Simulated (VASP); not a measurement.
Input of a VASP 6.6.1 run:

The input INCAR:

```
PREC     = Accurate       # precision mode
ENCUT    = 600            # plane-wave cutoff, eV
EDIFF    = 1E-6           # SCF threshold, eV
ISMEAR   = 0              # smearing method
SIGMA    = 0.02           # smearing width, eV
LREAL    = F              # projectors in reciprocal space
LASPH    = T              # aspherical terms in the spheres
NELM     = 120            # most SCF steps
ALGO     = Normal         # electronic algorithm
ISIF     = 2              # what is computed and relaxed
LWAVE    = F              # write WAVECAR
LCHARG   = F              # write CHGCAR
GGA      = PS             # functional
NBANDS   = 11             # bands
GGA_COMPAT= F
```

KPOINTS

```
regular mesh
0
Gamma
  9 9 9
```

The input POSCAR:

```
BN
1.0
    0.0210562510      1.7965665120      1.7965665120
    1.7965665120      0.0210562510      1.7965665120
    1.7965665120      1.7965665120      0.0210562510
B N
1 1
Direct
    0.0001999443      0.0001999443      0.0001999443
    0.2498000557      0.2498000557      0.2498000557
```

Potentials or basis: VASP PAW PBE potentials, release 64 (B, N).

Run with:

```sh
$ cat potpaw_PBE.64/B/POTCAR potpaw_PBE.64/N/POTCAR > POTCAR
$ mpirun -np 1 vasp_std > vasp.out
```

Problem. What does it give for the largest force?

Solution. 0.005 eV/Å.

Problem. Predict the pressure.

Solution. 12.0 GPa.

Problem. Predict the band gap on the k mesh.

Solution. 4.43 eV (least direct gap 8.51 eV).

Forces in eV/Å, atoms in the order of the input:
```
B    0.003  0.003  0.003
N   -0.003 -0.003 -0.003
```

Caveat: the cell differs from its parent crystal (strained cell); the cell stands under pressure; the PAW data sets were made with another functional, which shifts forces and pressure a little. A k mesh can miss the band edges.

Timing: the PBEsol single point behind this (2 atoms in its input) took 9.3 s on one MPI rank of AMD EPYC 7R43 (Zen 3). The host was shared with other jobs, which can slow a run.
